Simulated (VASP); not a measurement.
Set up this calculation in VASP 6.6.1, as the native input.

```
Task                   : single point
Functional             : PBE
Potentials or basis    : VASP PAW PBE potentials, release 64 (Si, N)
Cutoff                 : 600 eV
k mesh                 : 3 × 3 × 3
Occupations            : gaussian, width 0.01 eV
Spin                   : no spin polarisation
Dipole correction      : no
Further INCAR settings : ALGO = Normal; EDIFF = 1e-06; NBANDS = 45
```

The structure of Si3N4 lies in POSCAR:

```
Si3N4
1.0
    0.0000000000      3.8382500000      3.8382500000
    3.8382500000      0.0000000000      3.8382500000
    3.8382500000      3.8382500000      0.0000000000
Si N
6 8
Direct
    0.6250000000      0.6250000000      0.6250000000
    0.1250000000      0.6250000000      0.6250000000
    0.6250000000      0.6250000000      0.1250000000
    0.6250000000      0.1250000000      0.6250000000
    0.0000000000      0.0000000000      0.0000000000
    0.2500000000      0.2500000000      0.2500000000
    0.3824000000      0.3824000000      0.3824000000
    0.3972000000      0.8676000000      0.8676000000
    0.3824000000      0.3824000000      0.8528000000
    0.8676000000      0.3972000000      0.8676000000
    0.8528000000      0.3824000000      0.3824000000
    0.8676000000      0.8676000000      0.8676000000
    0.3824000000      0.8528000000      0.3824000000
    0.8676000000      0.8676000000      0.3972000000
```

The input as run:

INCAR

```
SYSTEM = Si3N4
PREC = Accurate ; ENCUT = 600
EDIFF = 1E-6 ; ISMEAR = 0
SIGMA = 0.01 ; LREAL = .False.
LASPH = .True. ; NELM = 120
ALGO = Normal ; ISIF = 2
LWAVE = .False. ; LCHARG = .False.
GGA = PE ; NBANDS = 45
GGA_COMPAT = .False.
```

KPOINTS

```
regular mesh
0
Gamma
  3 3 3
  0 0 0
```

Potentials or basis: VASP PAW PBE potentials, release 64 (Si, N).

Run with:

```console
$ cat potpaw_PBE.64/Si/POTCAR potpaw_PBE.64/N/POTCAR > POTCAR
$ mpirun -np 1 vasp_std > vasp.out
```

It gave:

- Pressure: 13.8 GPa
- Largest force: 0.125 eV/Å
- Band gap on the k mesh: 3.53 eV

Caveat: the k points lie up to 0.47 Å⁻¹ apart.

Wall time 55 s on 1 thread of Intel Xeon 8481C, with other jobs on the host, peak memory 0.3 GiB.
